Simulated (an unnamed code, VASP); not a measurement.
# Ti: VASP beside the unnamed code

```
CELL_PARAMETERS angstrom
4.57910 0.00000 0.00000
-2.28955 3.96562 0.00000
0.00000 0.00000 2.83176
ATOMIC_POSITIONS crystal
Ti 0.98356 0.00000 0.00000
Ti 0.34156 0.66667 0.42372
Ti 0.67489 0.33333 0.57628
```

Change from the starting cell: mode 4 frozen in at -0.216 Å and mode 5 at -0.075 Å (largest displacements).

Alike in both runs: task single point; functional PBE; k mesh 12 × 12 × 14; occupations gaussian, width 0.15 eV; no spin polarisation.

|  | VASP | unnamed code |
| --- | --- | --- |
| version | VASP 6.6.1 | unnamed code |
| potentials or method | VASP PAW PBE potentials, release 64 (Ti_sv) | scalar-relativistic, plane waves, PAW |
| plane-wave cutoff (eV) | 500 | 520 |
| valence electrons in the cell | 36 | 36 |

```tsv
	VASP	unnamed code	unnamed code less VASP
gap on the k mesh at the Fermi level (eV)	none	none	-
pressure (GPa)	0.5	0.8	+0.26
traceless stress, the component that is largest in VASP (GPa)	0.81	0.81	-0.003
rms of the force components (eV/Å)	0.330	0.333	+0.0024
```

Atom by atom the forces differ by 0.002 eV/Å (rms over components). A gap of «none» marks a metal or a gap that the smearing closes.

Time and hardware:

- unnamed code: 75 s of wall time on 2 threads of an Arm Neoverse N1, started by `dft run input.yaml --threads 2 --pin off --max-ram 4096MiB --backend cpu --events-out ev --progress --plain --runs-dir out`.

Each run was timed once on a host shared with other jobs, which can slow it. A run may also have computed things that aren't shown. The unnamed code was a development build.
